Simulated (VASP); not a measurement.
A run of VASP 6.6.1:

The input INCAR:

```
PREC     = Accurate       # precision mode
ENCUT    = 520            # plane-wave cutoff, eV
EDIFF    = 1E-6           # SCF threshold, eV
ISMEAR   = -1             # smearing method
SIGMA    = 0.06122561905347299 # smearing width, eV
LREAL    = F              # projectors in reciprocal space
LASPH    = T              # aspherical terms in the spheres
NELM     = 100            # most SCF steps
ALGO     = Normal         # electronic algorithm
ISIF     = 2              # what is computed and relaxed
LWAVE    = F              # write WAVECAR
LCHARG   = F              # write CHGCAR
GGA      = PE             # functional
NBANDS   = 25             # bands
```

File KPOINTS:

```
Automatic mesh
0
Gamma
  12 12 12
```

File POSCAR:

```
Rh2O
1.0
    0.0000000000      2.6703838799      2.6703838799
    2.6703838799      0.0000000000      2.6703838799
    2.6703838799      2.6703838799      0.0000000000
Rh O
2 1
Direct
    0.2500000000      0.2500000000      0.2500000000
    0.7500000000      0.7500000000      0.7500000000
    0.0000000000      0.0000000000      0.0000000000
```

Potentials or basis: VASP PAW PBE potentials, release 64 (Rh_pv, O).

The run is started by

```bash
$ cat potpaw_PBE.64/Rh_pv/POTCAR potpaw_PBE.64/O/POTCAR > POTCAR
$ mpirun -np 1 vasp_std > vasp.out
```

Hardware: 1 thread of AMD EPYC 9755 128-Core Processor, with other jobs on the host.

**Question.** How long does it take, and how much memory?

**Answer.** Wall time 58 s on 1 thread of AMD EPYC 9755 128-Core Processor, on a shared host, peak memory 0.16 GiB. Counts: scf iterations 13, k points 72.
